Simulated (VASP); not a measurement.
Write the native input for VASP 6.6.1 that does the following.

```yaml
Task: single point
Functional: r2SCAN
Potentials_or_basis: VASP PAW PBE potentials, release 64 (Al, N)
Cutoff: 660 eV
k_mesh: 9 × 9 × 6
Occupations: gaussian, width 0.02 eV
Spin: no spin polarisation
Dipole_correction: no
Further_INCAR_settings: ALGO = Normal; EDIFF = 1e-06; NBANDS = 16
```

Crystal: AlN.

```xyz
4
Lattice="3.1136 0.0000 0.0000 -1.5568 2.6964 0.0000 0.0000 0.0000 4.9831" Properties=species:S:1:pos:R:3 pbc="T T T"
Al    0.0000    1.7976    0.0000
Al    1.5568    0.8988    2.4915
N     0.0000    1.7976    1.9036
N     1.5568    0.8988    4.3951
```

One way to write it, as run:

POSCAR

```
AlN
1.0
    3.1135756532      0.0000000000      0.0000000000
   -1.5567878266      2.6964356123      0.0000000000
    0.0000000000      0.0000000000      4.9831268734
Al N
2 2
Direct
    0.3333333333      0.6666666667     -0.0000061733
    0.6666666667      0.3333333333      0.4999938267
    0.3333333333      0.6666666667      0.3820061733
    0.6666666667      0.3333333333      0.8820061733
```

INCAR.step1

```
PREC = Accurate ; ENCUT = 660
ISMEAR = 0 ; SIGMA = 0.02
LREAL = F ; LASPH = T
NELM = 120 ; NBANDS = 16
GGA = PE ; ALGO = Normal
EDIFF = 1E-5 ; LWAVE = T
LCHARG = F ; GGA_COMPAT = F
```

INCAR.step2

```
PREC = Accurate ; ENCUT = 660
EDIFF = 1E-6 ; ISMEAR = 0
SIGMA = 0.02 ; LREAL = F
LASPH = T ; NELM = 120
ALGO = Normal ; ISIF = 2
LWAVE = F ; LCHARG = F
METAGGA = R2SCAN ; LMIXTAU = T
NBANDS = 16 ; ISTART = 1
GGA_COMPAT = F
```

KPOINTS

```
Automatic mesh
0
Gamma
  9 9 6
```

Potentials or basis: VASP PAW PBE potentials, release 64 (Al, N).

Run with:

```sh
$ cat potpaw_PBE.64/Al/POTCAR potpaw_PBE.64/N/POTCAR > POTCAR
$ cp INCAR.step1 INCAR
$ mpirun -np 1 vasp_std > vasp.out
$ cp INCAR.step2 INCAR
$ mpirun -np 1 vasp_std > vasp.out
```

It gave:

```
Pressure               : -1.5 GPa
Largest force          : 0.015 eV/Å
Band gap on the k mesh : 4.86 eV
```

Caveat: the PAW data sets were made with another functional, which shifts forces and pressure a little.

Run time: 96 s on 1 thread of Intel(R) Xeon(R) Processor (Emerald Rapids), on a shared host, peak memory 0.2 GiB.
